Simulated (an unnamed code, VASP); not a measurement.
## Al2Rh: VASP beside the unnamed code

INCAR

```
SYSTEM = Al2Rh
PREC     = Accurate       ! precision mode
ENCUT    = 600            ! plane-wave cutoff, eV
EDIFF    = 1E-6           ! SCF threshold, eV
ISMEAR   = 0              ! smearing method
SIGMA    = 0.1            ! smearing width, eV
LREAL    = .FALSE.        ! projectors in reciprocal space
LASPH    = .TRUE.         ! aspherical terms in the spheres
NELM     = 100            ! most SCF steps
ALGO     = Normal         ! electronic algorithm
ISIF     = 3              ! what is computed and relaxed
LWAVE    = .FALSE.        ! write WAVECAR
LCHARG   = .FALSE.        ! write CHGCAR
GGA      = PE             ! functional
IBRION   = 2              ! ionic algorithm
NSW      = 90             ! ionic steps
EDIFFG   = -0.04          ! ionic threshold
```

File KPOINTS:

```
Automatic mesh
0
G
  6 6 4
  0 0 0
```

File POSCAR:

```
Al2Rh
1.0
    2.0653303100     -2.3455078500      0.0000000000
    2.0653303100      2.3455078500      0.0000000000
    0.0000000000      0.0000000000      4.5253497100
Al Rh
2 1
Direct
    0.0000000000      0.5000000000      0.0000000000
    0.5000000000      0.0000000000      0.0000000000
    0.5000000000      0.5000000000      0.5000000000
```

Input for the unnamed code:

```yaml
crystal:
  lattice:
    - [2.06533031, -2.34550785, 0.0]
    - [2.06533031, 2.34550785, 0.0]
    - [0.0, 0.0, 4.52534971]
  atoms:
    - { symbol: Al, position: [0.0, 0.5, 0.0] }
    - { symbol: Al, position: [0.5, 0.0, 0.0] }
    - { symbol: Rh, position: [0.5, 0.5, 0.5] }
basis:
  ecutwfc: 420
kpoints:
  mp_grid: { grid: [6, 6, 4] }
hamiltonian:
  xc: pbe
scf:
  occupations: { method: gaussian, width: 0.1 }
  lower_state_search: "off"
output:
  forces: true
  stress: true
  eigenvalues: true
relax:
  adjacent_minimum: "off"
  f_tol: 0.04
  max_steps: 70
  cell: { stress_tol: 0.4 }
```

Alike in both runs: task relaxation of cell and atoms; functional PBE; k mesh 6 × 6 × 4; occupations gaussian, width 0.1 eV; no spin polarisation.

|  | VASP | unnamed code |
| --- | --- | --- |
| version | VASP 6.6.1 | unnamed code |
| potentials or method | VASP PAW PBE potentials, release 64 (Al, Rh_pv), cutoff 600 eV | scalar-relativistic, plane waves, PAW |
| valence electrons in the cell | 21 | 23 |

|  | VASP | unnamed code | unnamed code less VASP |
| --- | --- | --- | --- |
| gap on the k mesh at the Fermi level, each at its own relaxed structure (eV) | none | none | - |
| relaxed volume (Å³/atom) | 16.92 | 16.96 | +0.036 |
| relaxed length of the cell vector where the two differ most in proportion (Å) | 4.256 | 4.261 | +0.0043 |

A gap of «none» marks a metal or a gap that the smearing closes. VASP's potentials hold 21 valence electrons a cell and the unnamed code's 23, so a difference there can come from the potentials and not from the codes.

Noted on VASP's run: the volume moved by over 15 %.

Cost of the runs:

|  | VASP | unnamed code |
| --- | --- | --- |
| wall time | not given | 37 s |
| run on | 1 core | 1 thread |
| processor | AMD EPYC 9R45 (Zen 5) | Arm Neoverse V1 |
| launch command | `mpirun -np 1 vasp_std > vasp.out` | `dft run input.yaml --threads 1 --pin off --max-ram 2560MiB --backend cpu --events-out ev --progress --plain --runs-dir out` |

Each run was timed once on a host shared with other jobs, which can slow it. The unnamed code's time covers its whole relaxation, of 19 steps. The unnamed code was a development build.
